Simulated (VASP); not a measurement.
# PtSe2 (P-3m1) in VASP: single point with PBEsol+D3(BJ)

Aim: the single point of PtSe2 with PBEsol+D3(BJ).

All numbers are computed with VASP 6.6.1; they aren't measurements. Logs are shortened: lines on timing, memory, paths and dates and some standing lists are left out, and cuts for length are marked.

## Step 1: The cell of the first run

Symmetry: P-3m1, No. 164, trigonal system. The conventional cell has a = 3.724 Å, b = 3.724 Å, c = 5.062 Å, α = 90.00°, β = 90.00°, γ = 120.00°. Within 3.3 Å of Pt (site symmetry -3m) lie 6 Se at 2.49 Å. Se (site symmetry 3m) has 3 Pt at 2.49 Å and 6 Se at 3.32 Å within 3.4 Å.

## Step 2: Single point, PBEsol+D3(BJ)

File INCAR:

```
SYSTEM = PtSe2
ALGO = Normal
EDIFF = 1E-6
ENCUT = 500
GGA = PS
GGA_COMPAT = .FALSE.
ISIF = 2
ISMEAR = 0
IVDW = 12
LASPH = .TRUE.
LCHARG = .FALSE.
LREAL = .FALSE.
LWAVE = .FALSE.
NBANDS = 18
NELM = 120
PREC = Accurate
SIGMA = 0.1
```

File KPOINTS:

```
k-points
0
G
  12 12 8
  0 0 0
```

File POSCAR:

```
PtSe2
1.0
    3.7240000000      0.0000000000      0.0000000000
   -1.8620000000      3.2250786037      0.0000000000
    0.0000000000      0.0000000000      5.0620000000
Pt Se
1 2
Direct
    0.0000000000      0.0000000000      0.0000000000
    0.3333333333      0.6666666667      0.2500000000
    0.6666666667      0.3333333333      0.7500000000
```

Potentials or basis: VASP PAW PBE potentials, release 64 (Pt, Se).

Started as:

```sh
> cat potpaw_PBE.64/Pt/POTCAR potpaw_PBE.64/Se/POTCAR > POTCAR
> mpirun -np 1 vasp_std > vasp.out
```

OUTCAR:

```text
SYSTEM = PtSe2
   EDIFF = 1E-6
   ENCUT = 500
   GGA = PS
   ISIF = 2
   ISMEAR = 0
   IVDW = 12
   LASPH = .TRUE.
   LREAL = .FALSE.
   NELM = 120
   PREC = Accurate
 IVDW          = 12

 ion  position               nearest neighbor table
   1  0.000  0.000  0.000-   2 2.49   3 2.49   3 2.49   2 2.49   3 2.49   2 2.49
   2  0.333  0.667  0.250-   1 2.49   1 2.49   1 2.49
   3  0.667  0.333  0.750-   1 2.49   1 2.49   1 2.49

  LATTYP: Found a hexagonal cell.
 ALAT       =     3.7240000000
 C/A-ratio  =     1.3592910849

  Lattice vectors:

 A1 = (   3.7240000000,   0.0000000000,   0.0000000000)
 A2 = (  -1.8620000000,   3.2250786037,   0.0000000000)
 A3 = (   0.0000000000,   0.0000000000,   5.0620000000)

Analysis of symmetry for initial positions (statically):
=====================================================================
 Subroutine PRICEL returns:
 Original cell was already a primitive cell.

 Routine SETGRP: Setting up the symmetry group for a
 hexagonal supercell.

 Subroutine GETGRP returns: Found 12 space group operations
 (whereof 12 operations were pure point group operations)
 out of a pool of 24 trial point group operations.

The static configuration has the point symmetry D_3d.

Analysis of symmetry for dynamics (positions and initial velocities):
=====================================================================
 Subroutine PRICEL returns:
 Original cell was already a primitive cell.

 Routine SETGRP: Setting up the symmetry group for a
 hexagonal supercell.

 Subroutine GETGRP returns: Found 12 space group operations
 (whereof 12 operations were pure point group operations)
 out of a pool of 24 trial point group operations.

The dynamic configuration has the point symmetry D_3d.

 Subroutine INISYM returns: Found 12 space group operations
 (whereof 12 operations are pure point group operations),
 and found     1 'primitive' translations

----------------------------------------------------------------------------------------

                                     Primitive cell

  volume of cell :      60.7956

  direct lattice vectors                    reciprocal lattice vectors
     3.724000000  0.000000000  0.000000000     0.268528464  0.155034981  0.000000000
    -1.862000000  3.225078604  0.000000000     0.000000000  0.310069962  0.000000000
     0.000000000  0.000000000  5.062000000     0.000000000  0.000000000  0.197550375

  length of vectors
     3.724000000  3.724000000  5.062000000     0.310069962  0.310069962  0.197550375

  position of ions in fractional coordinates (direct lattice)
     0.000000000  0.000000000  0.000000000
     0.333333333  0.666666667  0.250000000
     0.666666667  0.333333333  0.750000000

  ion indices of the primitive-cell ions
   primitive index   ion index
                 1           1
                 2           2
                 3           3

----------------------------------------------------------------------------------------

 KPOINTS: k-points

Automatic generation of k-mesh.
 Grid dimensions read from file:
 generate k-points for:   12   12    8

 Generating k-lattice:

  Cartesian coordinates                     Fractional coordinates (reciprocal lattice)
     0.022377372  0.012919582  0.000000000     0.083333333  0.000000000  0.000000000
     0.000000000  0.025839163  0.000000000     0.000000000  0.083333333  0.000000000
     0.000000000  0.000000000  0.024693797     0.000000000  0.000000000  0.125000000

  Length of vectors
     0.025839163  0.025839163  0.024693797

  Shift w.r.t. Gamma in fractional coordinates (k-lattice)
     0.000000000  0.000000000  0.000000000

 Subroutine IBZKPT returns following result:
 ===========================================

 Found    131 irreducible k-points:

 Following reciprocal coordinates:
            Coordinates               Weight
  0.000000  0.000000  0.000000      1.000000
  0.083333  0.000000  0.000000      6.000000
  0.166667  0.000000  0.000000      6.000000
  0.250000 -0.000000  0.000000      6.000000
  0.333333 -0.000000  0.000000      6.000000
  0.416667 -0.000000  0.000000      6.000000
[... 16 lines left out ...]
  0.166667  0.000000  0.125000      6.000000
  0.000000  0.166667  0.125000      6.000000
 [... further k-points ...]
   k-points           NKPTS =    131   k-points in BZ     NKDIM =    131   number of bands    NBANDS=     18
   number of dos      NEDOS =    301   number of ions     NIONS =      3
   total plane-waves  NPLWV =  31360
   dimension x,y,z NGX =    28 NGY =   28 NGZ =   40
   dimension x,y,z NGXF=    56 NGYF=   56 NGZF=   80
   ions per type =               1   2
   NGX,Y,Z   is equivalent  to a cutoff of  12.50, 12.50, 13.14 a.u.
   NGXF,Y,Z  is equivalent  to a cutoff of  25.00, 25.00, 26.27 a.u.
 SYSTEM =  PtSe2
   PREC   = accura    normal or accurate (medium, high low for compatibility)
   ISTART =      0    job   : 0-new  1-cont  2-samecut
   ICHARG =      2    charge: 1-file 2-atom 10-const
   ISPIN  =      1    spin polarized calculation?
   LNONCOLLINEAR =      F non collinear calculations
   LSORBIT =      F    spin-orbit coupling
   LASPH  =      T    aspherical Exc in radial PAW
   ENCUT  =  500.0 eV  36.75 Ry    6.06 a.u.   6.79  6.79  9.23*2*pi/ulx,y,z
   NELM   =    120;   NELMIN=  2; NELMDL= -5     # of ELM steps
   EDIFF  = 0.1E-05   stopping-criterion for ELM
   LREAL  =      F    real-space projection
   EDIFFG = 0.1E-04   stopping-criterion for IOM
   NSW    =      0    number of steps for IOM
   IBRION =     -1    ionic relax: 0-MD 1-quasi-New 2-CG
   NFREE  =      0    steps in history (QN), initial steepest desc. (CG)
   ISIF   =      2    stress and relaxation
   ISYM   =      2    0-nonsym 1-usesym 2-fastsym
   POTIM  = 0.5000    time-step for ionic-motion
   TEBEG  =    0.0;   TEEND  =   0.0 temperature during run
   PSTRESS=    0.0 pullay stress
   NELECT =      22.0000    total number of electrons
   NUPDOWN=      -1.0000    fix difference up-down
   EMIN   =  10.00;   EMAX   =-10.00  energy-range for DOS
   EFERMI =   0.00;   METHOD = LEGACY
   ISMEAR =     0;   SIGMA  =   0.10  broadening in eV -4-tet -1-fermi 0-gaus
   EFERMI_NEDOS =   21; number of points for ismear=-14 and -15
   IALGO  =     38    algorithm
   IMIX   =      4    mixing-type and parameters
     AMIX     =   0.40;   BMIX     =  1.00
     AMIX_MAG =   1.60;   BMIX_MAG =  1.00
  volume/ion in A,a.u.               =      20.27       136.76
  Fermi-wavevector in a.u.,A,eV,Ry     =   1.166608  2.204570 18.517184  1.360975
  Thomas-Fermi vector in A             =   2.303119
   LORBIT       =      0    0 simple, 1 ext, 2 COOP (PROOUT), +10 PAW based schemes
   GGA     = PS    functional components
   LHFCALC =     F    Hartree Fock is set to
   AEXX    =    0.0000 exact exchange contribution
   IVDW    =    12    specifies the selected vdW correction
   LEPSILON=     F    determine dielectric tensor
   LRPA    =     F    only Hartree local field effects (RPA)
 non-spin polarized calculation
 Gauss-broadening in eV      SIGMA  =   0.10
  energy-cutoff  :      500.00
  volume of cell :       60.80
 maximum number of plane-waves:      1560
   NGX = 13   NGY = 13   NGZ = 19

 number of electron      21.9999999 magnetization

 Free energy of the ion-electron system (eV)
  ---------------------------------------------------
  ext. energy  EPLUGINS =         0.00000000
  ---------------------------------------------------
  free energy    TOTEN  =       -15.88694324 eV

  energy without entropy =      -15.88314399  energy(sigma->0) =      -15.88504361

 E-fermi :   6.4058     XC(G=0): -10.8049

 val. band max:        6.3937700484   @ k =  -0.0833   0.3333   0.2500
 cond. band min:       6.4205947033   @ k =   0.0000   0.0000   0.1250
 fundamental gap:      0.0268246549
 Fermi energy:         6.4057876615

 k-point     1 :       0.0000    0.0000    0.0000
  band No.  band energies     occupation
      1      -9.3390      2.00000
      2      -6.4929      2.00000
      3      -0.8334      2.00000
      4      -0.1112      2.00000
      5      -0.1112      2.00000
      6       2.3680      2.00000
[... 10 lines left out ...]
     17      13.6122      0.00000
     18      18.0877      0.00000

 k-point     2 :       0.0833    0.0000    0.0000
  band No.  band energies     occupation
      1      -9.2601      2.00000
      2      -6.5285      2.00000
      3      -0.7400      2.00000
      4      -0.0602      2.00000
      5      -0.0556      2.00000
      6       2.2626      2.00000
[... 10 lines left out ...]
     17      13.8757      0.00000
     18      16.8764      0.00000

 k-point     3 :       0.1667    0.0000    0.0000
  band No.  band energies     occupation
      1      -9.0313      2.00000
      2      -6.6273      2.00000
      3      -0.4747      2.00000
      4       0.0808      2.00000
      5       0.1102      2.00000
      6       1.8662      2.00000
[... 10 lines left out ...]
     17      14.5030      0.00000
     18      15.3904      0.00000

 k-point     4 :       0.2500   -0.0000    0.0000
  band No.  band energies     occupation
      1      -8.6779      2.00000
      2      -6.7711      2.00000
      3      -0.1239      2.00000
      4       0.2718      2.00000
      5       0.3861      2.00000
      6       1.1507      2.00000
[... 10 lines left out ...]
     17      14.5380      0.00000
     18      14.6946      0.00000

 k-point     5 :       0.3333   -0.0000    0.0000
  band No.  band energies     occupation
      1      -8.2471      2.00000
      2      -6.9452      2.00000
      3      -0.1984      2.00000
      4       0.4425      2.00000
      5       0.6177      2.00000
      6       1.0286      2.00000
[... 10 lines left out ...]
     17      14.2157      0.00000
     18      15.1511      0.00000

 k-point     6 :       0.4167   -0.0000    0.0000
  band No.  band energies     occupation
      1      -7.8100      2.00000
      2      -7.1541      2.00000
      3      -0.7531      2.00000
      4       0.5353      2.00000
      5       0.8924      2.00000
      6       1.6685      2.00000
[... 10 lines left out ...]
     17      13.8195      0.00000
     18      16.5061      0.00000

 k-point     7 :       0.5000   -0.0000    0.0000
  band No.  band energies     occupation
      1      -7.4771      2.00000
      2      -7.3925      2.00000
      3      -0.9908      2.00000
      4       0.5595      2.00000
      5       1.0470      2.00000
      6       2.1201      2.00000
[... 10 lines left out ...]
     17      13.6780      0.00000
     18      17.6066      0.00000

 k-point     8 :       0.0833    0.0833    0.0000
  band No.  band energies     occupation
      1      -9.1063      2.00000
      2      -6.5954      2.00000
      3      -0.5595      2.00000
      4       0.0384      2.00000
      5       0.0508      2.00000
      6       2.1097      2.00000
[... 10 lines left out ...]
     17      14.4249      0.00000
     18      15.6939      0.00000
[... 229 lines left out ...]
     17      15.0905      0.00000
     18      16.7506      0.00000

 k-point    20 :       0.0000    0.0000    0.1250
  band No.  band energies     occupation
      1      -9.2806      2.00000
      2      -6.6417      2.00000
      3      -0.6147      2.00000
      4      -0.1037      2.00000
      5      -0.1037      2.00000
      6       2.3630      2.00000
[... 10 lines left out ...]
     17      13.5585      0.00000
     18      17.7083      0.00000

 k-point    21 :       0.0833    0.0000    0.1250
  band No.  band energies     occupation
      1      -9.2019      2.00000
      2      -6.6693      2.00000
      3      -0.5681      2.00000
      4      -0.0398      2.00000
      5      -0.0294      2.00000
      6       2.2699      2.00000
[... 10 lines left out ...]
     17      13.5796      0.00000
     18      16.1789      0.00000

 k-point    22 :       0.0000    0.0833    0.1250
  band No.  band energies     occupation
      1      -9.2028      2.00000
      2      -6.6661      2.00000
      3      -0.5884      2.00000
      4      -0.0667      2.00000
      5       0.0099      2.00000
      6       2.2377      2.00000
[... 10 lines left out ...]
     17      14.0727      0.00000
     18      16.1224      0.00000

 k-point    23 :       0.1667    0.0000    0.1250
  band No.  band energies     occupation
      1      -8.9721      2.00000
      2      -6.7530      2.00000
      3      -0.3808      2.00000
      4       0.1136      2.00000
      5       0.1683      2.00000
      6       1.9211      2.00000
[... 10 lines left out ...]
     17      14.0300      0.00000
     18      15.0108      0.00000

 k-point    24 :       0.0000    0.1667    0.1250
  band No.  band energies     occupation
      1      -8.9793      2.00000
      2      -6.7302      2.00000
      3      -0.5160      2.00000
      4       0.0571      2.00000
      5       0.3097      2.00000
      6       1.7698      2.00000
[... 10 lines left out ...]
     17      14.8634      0.00000
     18      14.9656      0.00000

 [... further k-points ...]

------------------------ aborting loop because EDIFF is reached ----------------------------------------

 Edisp (eV)   -1.27883

 E8    (eV) :    -0.8315

  FORCE on cell =-STRESS in cart. coord.  units (eV):
  Direction    XX          YY          ZZ          XY          YZ          ZX
  --------------------------------------------------------------------------------------
  -------------------------------------------------------------------------------------
  Total      -0.26439    -0.26439    -0.89104     0.00000     0.00000     0.00000
  in kB      -6.96757    -6.96757   -23.48191     0.00000     0.00000     0.00000
  external pressure =      -12.47 kB  Pullay stress =        0.00 kB

 VOLUME and BASIS-vectors are now :
 -----------------------------------------------------------------------------
  energy-cutoff  :      500.00
  volume of cell :       60.80
      direct lattice vectors                 reciprocal lattice vectors
     3.724000000  0.000000000  0.000000000     0.268528464  0.155034981  0.000000000
    -1.862000000  3.225078604  0.000000000     0.000000000  0.310069962  0.000000000
     0.000000000  0.000000000  5.062000000     0.000000000  0.000000000  0.197550375

 POSITION                                       TOTAL-FORCE (eV/Angst)
 -----------------------------------------------------------------------------------
      0.00000      0.00000      0.00000         0.000000      0.000000      0.000000
     -0.00000      2.15005      1.26550        -0.000000     -0.000000      0.328076
      1.86200      1.07503      3.79650         0.000000      0.000000     -0.328076
 -----------------------------------------------------------------------------------
    total drift:                               -0.000000     -0.000000     -0.000000

  FREE ENERGIE OF THE ION-ELECTRON SYSTEM (eV)
  ---------------------------------------------------
  free  energy   TOTEN  =       -17.1657717626 eV

  energy  without entropy=      -17.1619725141  energy(sigma->0) =      -17.16387214
```

It took 98 s on 1 thread of Intel Xeon 8481C, shared host; peak memory 0.29 GiB.

Results:

| Quantity | Value |
| --- | --- |
| Free energy | -17.1658 eV |
| Pressure | -1.2 GPa |
| Largest force | 0.328 eV/Å |
| Band gap on the k mesh | zero (bands 11 and 12 overlap by 0.43 eV) |
| Dispersion energy per atom | -0.426 eV |

Forces on the atoms (eV/Å):
```
Pt   0.000  0.000  0.000
Se   0.000  0.000  0.328
Se   0.000  0.000 -0.328
```

Stress tensor (GPa, compression positive):
```
-0.70  0.00  0.00
 0.00 -0.70  0.00
 0.00  0.00 -2.35
```

Caveat: the PAW data sets were made with another functional, which shifts forces and pressure a little; spin-orbit coupling is left out, which moves the levels of the heavy elements.

The gap in the log of VASP goes by the Fermi energy; the results here count the filled bands.